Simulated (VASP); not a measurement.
# Ga16HN16 (a cell with a defect) in VASP: a series of runs, part 2 of 2

VASP 6.6.1. The steps go on from the part before.

**3. Single point, PBE**

Input file INCAR:

```
SYSTEM = Ga16HN16
PREC = Accurate
ENCUT = 520
EDIFF = 1E-6
ISMEAR = -1
SIGMA = 0.01
LREAL = Auto
LASPH = .True.
NELM = 120
ALGO = Normal
ISIF = 2
LWAVE = .False.
LCHARG = .False.
GGA = PE
NELECT = 288.0
NBANDS = 166
GGA_COMPAT = .False.
```

Input file KPOINTS:

```
regular mesh
0
Gamma
  1 1 1
  0 0 0
```

Input file POSCAR:

```
Ga16HN16
1.0
    6.4372426900      0.0000000000      0.0000000000
   -3.2186213500      5.5748157000      0.0000000000
    0.0000000000      0.0000000000     10.4870679900
Ga N H
16 16 1
Direct
    0.3287762168      0.1636922275      0.2404802756
    0.1569089028      0.3239988723      0.4961193162
    0.3195408904      0.1590737789      0.7231967989
    0.1417441357      0.3483620095      1.0013237265
    0.3061312889      0.6523691895      0.2728045630
    0.1569090960      0.8315171746      0.4961191255
    0.3293506778      0.6639790801      0.7434013976
    0.1417408550      0.7919842086      1.0013249661
    0.8425140417      0.1731320015      0.2451814942
    0.6562152607      0.3274106443      0.4874822977
    0.8205998572      0.1657993824      0.7446166085
    0.6338389890      0.3162224717      1.0038377753
    0.8425136134      0.6679883606      0.2451815896
    0.6686785262      0.8336426261      0.5018645826
    0.8206001827      0.6534072508      0.7446165132
    0.6711272443      0.8348670612      0.9830311017
    0.3211516546      0.1598793661      0.4298121271
    0.1822628884      0.3625441824      0.1933525178
    0.2602806608      0.1294469699      1.0077103543
    0.1555294124      0.3281496822      0.6843205371
    0.3324312991      0.6655194000      0.4521112102
    0.1822628935      0.8183266041      0.1933523271
    0.3346032414      0.6666066109      0.9290960075
    0.1555289575      0.8259867676      0.6843203464
    0.8265089433      0.1608858567      0.4318709485
    0.6635775441      0.3310916628      0.1891774709
    0.8109708534      0.1737113928      0.9272038676
    0.6489841375      0.3237952781      0.6744644935
    0.8265086075      0.6642289538      0.4318708532
    0.8192916198      0.9089487927      0.1440394972
    0.8109710887      0.6358653256      0.9272036769
    0.6645803077      0.8315932310      0.6877213924
    0.0708936570      0.0347476958      0.0765258698
```

Potentials or basis: VASP PAW PBE potentials, release 64 (Ga_d, N, H).

Started as:

```sh
$ cat potpaw_PBE.64/Ga_d/POTCAR potpaw_PBE.64/N/POTCAR potpaw_PBE.64/H/POTCAR > POTCAR
$ mpirun -np 1 vasp_gam > vasp.out
```

OUTCAR:

```text
SYSTEM = Ga16HN16
   PREC = Accurate
   ENCUT = 520
   EDIFF = 1E-6
   ISMEAR = -1
   LREAL = Auto
   LASPH = .True.
   NELM = 120
   ISIF = 2
   GGA = PE
   NELECT = 288.0

 ion  position               nearest neighbor table
   1  0.329  0.164  0.240-  26 1.94  17 1.99  18 1.99  22 1.99
   2  0.157  0.324  0.496-  17 1.96  21 1.96  25 1.96  20 1.97
   3  0.320  0.159  0.723-  24 1.90  20 1.90  28 1.91
   4  0.142  0.348  0.001-  19 1.91  23 1.94  27 2.00  18 2.03   8 2.86
   5  0.306  0.652  0.273-  18 1.82  22 1.82  21 1.89
   6  0.157  0.832  0.496-  17 1.96  21 1.96  29 1.96  24 1.97
   7  0.329  0.664  0.743-  23 1.95  32 1.96  20 1.97  24 1.97
[... 422 lines left out ...]
  Total        4.8540819     12.6777211     -7.5776619     -6.7793547      1.0525879      1.8200825
  in kB       20.6648948     53.9718488    -32.2597743    -28.8612050      4.4810981      7.7484917
  external PRESSURE =      14.1256564 kB  Pullay stress =       0.0000000 kB

 VOLUME and BASIS-vectors are now :
 -----------------------------------------------------------------------------
  energy-cutoff  :      520.00
  volume of cell :      376.34
      direct lattice vectors                 reciprocal lattice vectors
     6.437242690  0.000000000  0.000000000     0.155346015  0.089689064  0.000000000
    -3.218621350  5.574815700  0.000000000     0.000000000  0.179378127  0.000000000
     0.000000000  0.000000000 10.487067990     0.000000000  0.000000000  0.095355537

 POSITION                                       TOTAL-FORCE (eV/Angst)
 -----------------------------------------------------------------------------------
      1.58955      0.91255      2.52193         0.004223      0.000485     -0.000536
     -0.03277      1.80623      5.20284         0.004868     -0.003514     -0.004302
      1.54496      0.88681      7.58421        -0.001579      0.000804      0.002746
     -0.20880      1.94205      0.01388         0.005403      0.000887     -0.006849
     -0.12909      3.63684      2.86092        -0.023728     -0.014042     -0.029580
     -1.66628      4.63555      5.20284        -0.000095      0.007036     -0.004657
[... 25 lines left out ...]
      1.60148      4.63598      7.21218         0.001797      0.001263     -0.002119
      0.34452      0.19371      0.80253        -0.020015     -0.011503      0.015701
 -----------------------------------------------------------------------------------
    total drift:                               -0.009027     -0.001243      0.004116

  FREE ENERGIE OF THE ION-ELECTRON SYSTEM (eV)
  ---------------------------------------------------
  free  energy   TOTEN  =      -187.8214986433 eV

  energy  without entropy=     -187.8214986433  energy(sigma->0) =     -187.82149864
```

OSZICAR:

```text
N       E                     dE             d eps       ncg     rms          rms(c)
DAV:   1     0.637230472731E+04    0.63723E+04   -0.11481E+05   356   0.374E+03
DAV:   2     0.160093684642E+04   -0.47714E+04   -0.45134E+04   332   0.109E+03
DAV:   3     0.746244239212E+02   -0.15263E+04   -0.14524E+04   388   0.361E+02
[... 11 lines left out ...]
DAV:  15    -0.187821462806E+03   -0.95707E-04   -0.12275E-03   432   0.288E-01    0.517E-02
DAV:  16    -0.187821474347E+03   -0.11541E-04   -0.37554E-04   472   0.205E-01    0.151E-02
DAV:  17    -0.187821495180E+03   -0.20833E-04   -0.19751E-04   472   0.923E-02    0.763E-03
DAV:  18    -0.187821498235E+03   -0.30544E-05   -0.38197E-05   432   0.468E-02    0.436E-03
DAV:  19    -0.187821498643E+03   -0.40868E-06   -0.88546E-06   344   0.277E-02
   1 F= -.18782150E+03 E0= -.18782150E+03  d E =-.168360E-12
```

Wall time 2.3 min (1 thread of Intel Xeon Platinum 8375C at 2.90GHz (Ice Lake), shared host); peak memory 0.41 GiB.

Results:

```yaml
Free_energy: -187.8215 eV
Largest_force: 0.046 eV/Å
```

Forces in eV/Å, atoms in the order of the input:
```
Ga   0.004  0.000 -0.001
Ga   0.005 -0.004 -0.004
Ga  -0.002  0.001  0.003
Ga   0.005  0.001 -0.007
Ga  -0.024 -0.014 -0.030
Ga   0.000  0.007 -0.005
Ga   0.001  0.000  0.003
Ga   0.004  0.004 -0.006
Ga  -0.008 -0.004 -0.004
Ga  -0.004 -0.001  0.000
Ga  -0.001 -0.002  0.008
Ga   0.008  0.005 -0.002
Ga  -0.008 -0.003 -0.003
Ga   0.002  0.001  0.002
Ga  -0.002 -0.002  0.006
Ga  -0.002  0.000  0.015
N    0.000  0.000  0.004
N    0.005  0.038  0.024
N    0.005  0.002 -0.023
N    0.001 -0.001  0.005
N    0.004  0.003 -0.011
N    0.035 -0.016  0.024
N    0.001  0.000 -0.001
N    0.000  0.002  0.005
N   -0.001 -0.001  0.002
N    0.000  0.000  0.007
N   -0.003 -0.002 -0.011
N   -0.001  0.000  0.002
N   -0.001 -0.001  0.002
N   -0.002 -0.001 -0.010
N   -0.003 -0.002 -0.011
N    0.002  0.001 -0.002
H   -0.020 -0.012  0.016
```

Caveat: the k points lie up to 1.13 Å⁻¹ apart, too coarse for converged energies, forces and pressures; the cell carries a net charge on a neutralising background, which shifts energy and pressure; the cell is charged against a uniform background, so pressure and absolute levels hang on convention.
